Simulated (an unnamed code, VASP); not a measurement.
**One calculation of TePdS, two programs**

The input INCAR:

```
PREC = Accurate ; ENCUT = 520
EDIFF = 1E-6 ; ISMEAR = 0
SIGMA = 0.01 ; LREAL = False
LASPH = True ; NELM = 80
ALGO = Normal ; ISIF = 2
LWAVE = False ; LCHARG = True
LDIPOL = True ; IDIPOL = 3
DIPOL = 0.5 0.5 0.294 ; LELF = True
LVHAR = True ; LVACPOTAV = True
NBANDS = 18
```

The input KPOINTS:

```
regular mesh
0
Gamma
  12 12 1
```

POSCAR

```
TePdS
1.0
    3.9885839222      0.0000000000      0.0000000000
   -1.9942919611      3.4542150017      0.0000000000
    0.0000000000      0.0000000000     30.6553102384
Pd S Te
1 1 1
Direct
    0.3333333333      0.6666666667      0.2943292220
    0.6666666667      0.3333333333      0.3331504490
    0.6666666667      0.3333333333      0.2532812735
```

Input for the unnamed code:

```yaml
crystal:
  lattice:
    - [3.9885839222, 0.0, 0.0]
    - [-1.9942919611, 3.4542150017, 0.0]
    - [0.0, 0.0, 30.6553102384]
  atoms:
    - { symbol: Pd, position: [0.3333333333, 0.6666666667, 0.294329222] }
    - { symbol: S, position: [0.6666666667, 0.3333333333, 0.333150449] }
    - { symbol: Te, position: [0.6666666667, 0.3333333333, 0.2532812735] }
  periodic: [true, true, false]
kpoints:
  mp_grid: { grid: [12, 12, 1] }
  band_path:
    path:
      - [0.0, 0.0, 0.0]
      - [0.5, 0.0, 0.0]
      - [0.3333333333, 0.3333333333, 0.0]
      - [-0.0625, 0.03125, 0.0]
      - [0.1, 0.0, 0.0]
    npoints: 1
hamiltonian:
  xc: lda
scf:
  occupations: { method: fixed }
  n_extra_bands: 4
output:
  forces: true
  stress: true
  eigenvalues: true
```

Alike in both runs: task single point; functional LDA; k mesh 12 × 12 × 1; no spin polarisation.

|  | VASP | unnamed code |
| --- | --- | --- |
| version | VASP 6.6.1 | unnamed code |
| potentials or method | VASP PAW LDA potentials, release 64 (Pd, S, Te) | plane waves, PAW |
| plane-wave cutoff (eV) | 520 | 420 |
| occupations | gaussian, width 0.01 eV | fixed |
| valence electrons in the cell | 22 | 40 |

```tsv
	VASP	unnamed code	unnamed code less VASP
gap on the k mesh at the Fermi level (eV)	0.21	0.22	+0.009
rms of the force components (eV/Å)	0.190	0.189	-0.0004
```

LDA's correlation is that of Perdew and Zunger in VASP and of Perdew and Wang (1992) in the unnamed code. Atom by atom the forces differ by 0.001 eV/Å (rms over components). VASP's potentials hold 22 valence electrons a cell and the unnamed code's 40, so a difference there can come from the potentials and not from the codes.

Spin-orbit coupling is off throughout.

Cost of the runs:

|  | unnamed code | VASP |
| --- | --- | --- |
| wall time | 7.9 s | not given |
| run on | 4 threads | 1 core |
| processor | Arm Neoverse V1 | AMD EPYC 9R45 (Zen 5) |
| launch command | `dft run input.yaml --threads 4 --pin off --max-ram 5529MiB --backend cpu --events-out ev --progress --plain --runs-dir out` | `mpirun -np 1 vasp_std > vasp.out` |

Each time is that of a single run on a shared host, so it is rough. A run may also have computed things that aren't shown. The unnamed code was a development build.
